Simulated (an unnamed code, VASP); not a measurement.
Te2Mo in VASP and in the unnamed code

File INCAR:

```
PREC = Accurate
ENCUT = 520
EDIFF = 1E-6
ISMEAR = -1
SIGMA = 0.05
LREAL = False
LASPH = True
NELM = 100
ALGO = Normal
ISIF = 2
LWAVE = False
LCHARG = False
GGA = CA
NBANDS = 64
```

Contents of KPOINTS:

```
Automatic mesh
0
Gamma
  3 6 2
```

Contents of POSCAR:

```
Te2Mo
1.0
    6.3300000000      0.0000000000      0.0000000000
    0.0000000000      3.4690000000      0.0000000000
   -0.9467947088      0.0000000000     13.8276237937
Te Mo
8 4
Direct
    0.9437000000      0.7500000000      0.6045000000
    0.0563000000      0.2500000000      0.3955000000
    0.9030000000      0.2500000000      0.8514000000
    0.0970000000      0.7500000000      0.1486000000
    0.4112000000      0.7500000000      0.8955000000
    0.5888000000      0.2500000000      0.1045000000
    0.4432000000      0.2500000000      0.6484000000
    0.5568000000      0.7500000000      0.3516000000
    0.8167000000      0.7500000000      0.9926000000
    0.1833000000      0.2500000000      0.0074000000
    0.6819000000      0.2500000000      0.4934000000
    0.3181000000      0.7500000000      0.5066000000
```

Contents of input.yaml:

```yaml
crystal:
  lattice:
    - [6.33, 0.0, 0.0]
    - [0.0, 3.469, 0.0]
    - [-0.9467947088, 0.0, 13.8276237937]
  atoms:
    - { symbol: Te, position: [0.9437, 0.75, 0.6045] }
    - { symbol: Te, position: [0.0563, 0.25, 0.3955] }
    - { symbol: Te, position: [0.903, 0.25, 0.8514] }
    - { symbol: Te, position: [0.097, 0.75, 0.1486] }
    - { symbol: Te, position: [0.4112, 0.75, 0.8955] }
    - { symbol: Te, position: [0.5888, 0.25, 0.1045] }
    - { symbol: Te, position: [0.4432, 0.25, 0.6484] }
    - { symbol: Te, position: [0.5568, 0.75, 0.3516] }
    - { symbol: Mo, position: [0.8167, 0.75, 0.9926] }
    - { symbol: Mo, position: [0.1833, 0.25, 0.0074] }
    - { symbol: Mo, position: [0.6819, 0.25, 0.4934] }
    - { symbol: Mo, position: [0.3181, 0.75, 0.5066] }
hamiltonian:
  xc: lda
  pseudopotentials: { kind: paw }
kpoints:
  mp_grid: { grid: [3, 6, 2] }
  band_path:
    path:
      - [[0.0, 0.0, 0.0], [0.0, 0.0, 0.5], [-0.4866717952, 0.0, 0.5727927773], [-0.5, 0.0, 0.5], [-0.5, 0.5, 0.5], [-0.5133282048, 0.5, 0.4272072227], [-0.5, 0.5, 0.0], [-0.5, 0.0, 0.0], [-0.5133282048, 0.0, 0.4272072227]]
      - [[-0.4866717952, 0.5, 0.5727927773], [0.0, 0.5, 0.5], [0.0, 0.5, 0.0]]
      - [[0.0, 0.0, 0.5], [0.0, 0.5, 0.5]]
    npoints: 10
scf:
  occupations: { method: fermi_dirac, width: 0.05 }
  n_extra_bands: 30
output:
  forces: true
  stress: true
  eigenvalues: true
  fatbands: true
```

Alike in both runs: functional LDA; k mesh 3 × 6 × 2; occupations fermi-dirac, width 0.05 eV; no spin polarisation.

```csv
,VASP,unnamed code
version,VASP 6.6.1,unnamed code
potentials or method,"VASP PAW LDA potentials, release 64 (Te, Mo_sv)",unnamed-code PAW
plane-wave cutoff (eV),520,420
valence electrons in the cell,104,184
task,single point,band structure
```

|  | VASP | unnamed code | unnamed code less VASP |
| --- | --- | --- | --- |
| gap on the k mesh at the Fermi level (eV) | none | none | - |
| pressure (GPa) | -3.1 | -3.3 | -0.22 |
| traceless stress, the component that is largest in VASP (GPa) | 0.18 | 0.14 | -0.042 |
| rms of the force components (eV/Å) | 0.160 | 0.181 | +0.0214 |

LDA's correlation is that of Perdew and Zunger in VASP and of Perdew and Wang (1992) in the unnamed code. Atom by atom the forces differ by 0.022 eV/Å (rms over components). A gap of «none» marks a metal or a gap that the smearing closes. VASP's potentials hold 104 valence electrons a cell and the unnamed code's 184, so a difference there can come from the potentials and not from the codes.

Spin-orbit coupling is off throughout.

Run times:

|  | VASP | unnamed code |
| --- | --- | --- |
| wall time | not given | 67 s |
| run on | 1 core | 4 threads |
| processor | Intel Xeon 6975P-C (Granite Rapids) | Arm Neoverse V2 |
| launch command | `mpirun -np 1 vasp_std > vasp.out` | `dft run input.yaml --threads 4 --pin off --max-ram 11264MiB --backend cpu --events-out ev --progress --plain --runs-dir out` |

Each run was timed once on a host shared with other jobs, which can slow it. A time includes anything else that the run computed. The unnamed code was a development build. These times show the scale of the cost.
